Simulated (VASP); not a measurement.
Wanted: the native input for a VASP 6.6.1 run.

```yaml
Task: single point
Functional: PBE
Dispersion: D3(BJ)
Potentials_or_basis: VASP PAW PBE potentials, release 64 (F_h, H_h)
Cutoff: 910 eV
k_mesh: 1 × 1 × 1
Occupations: fermi-dirac, width 0.05 eV
Spin: no spin polarisation
Dipole_correction: no
Second_run: hard_potentials
Further_INCAR_settings: ALGO = Normal; EDIFF = 1e-06; NBANDS = 36
```

The structure of HF lies in POSCAR:

```
HF
1.0
    5.6836090000      0.0000000000      0.0000000000
    0.0000000000      5.6836090000      0.0000000000
    0.0000000000      0.0000000000      5.6836090000
F H
6 6
Direct
    0.6300926049      0.2273731356      0.7249970925
    0.2813529221      0.9379779644      0.4174636221
    0.9774071369      0.8033451984      0.6911277676
   -0.0536982752      0.3937287030      0.2714296497
    0.2311207544      1.0538902307      0.9415848275
    0.3788437945      0.5459207345      0.9647919130
    0.4793433187      0.1647720665      0.7743143485
    0.2789600762      0.9251867959      0.2406745432
    1.0135813354      0.8620227042      0.5355751953
   -0.1764723787      0.4079274278      0.3744627753
    0.1214017361      0.9247117457      0.9003434262
    0.4358674216      0.4757892388      0.8194793132
```

These files were run (other wordings do the same):

INCAR

```
SYSTEM = HF
  PREC = Accurate
  ENCUT = 910
  EDIFF = 1E-6
  ISMEAR = -1
  SIGMA = 0.05
  LREAL = .FALSE.
  LASPH = .TRUE.
  NELM = 120
  ALGO = Normal
  ISIF = 2
  LWAVE = .FALSE.
  LCHARG = .TRUE.
  GGA = PE
  IVDW = 12
  LELF = .TRUE.
  LVHAR = .TRUE.
  NBANDS = 36
  GGA_COMPAT = .FALSE.
```

KPOINTS

```
Automatic mesh
0
G
  1 1 1
  0 0 0
```

Potentials or basis: VASP PAW PBE potentials, release 64 (F_h, H_h).

The run is started by

```sh
$ cat potpaw_PBE.64/F_h/POTCAR potpaw_PBE.64/H_h/POTCAR > POTCAR
$ mpirun -np 1 vasp_gam > vasp.out
```

Results of the run:

```yaml
Pressure: -1.8 GPa
Largest_force: 2.805 eV/Å
Band_gap_on_the_k_mesh: 6.48 eV
Dispersion_energy_per_atom: -0.020 eV
```

Caveat: the k points lie up to 1.11 Å⁻¹ apart; the cutoff is under 1.25 times the usual one of these potentials, so pressure, stress and relaxed cells hold a basis-set (Pulay) error.

Wall time 24 s on 1 thread of AMD EPYC 7R43 64-Core Processor (Zen 3), with other jobs on the host, peak memory 0.32 GiB.
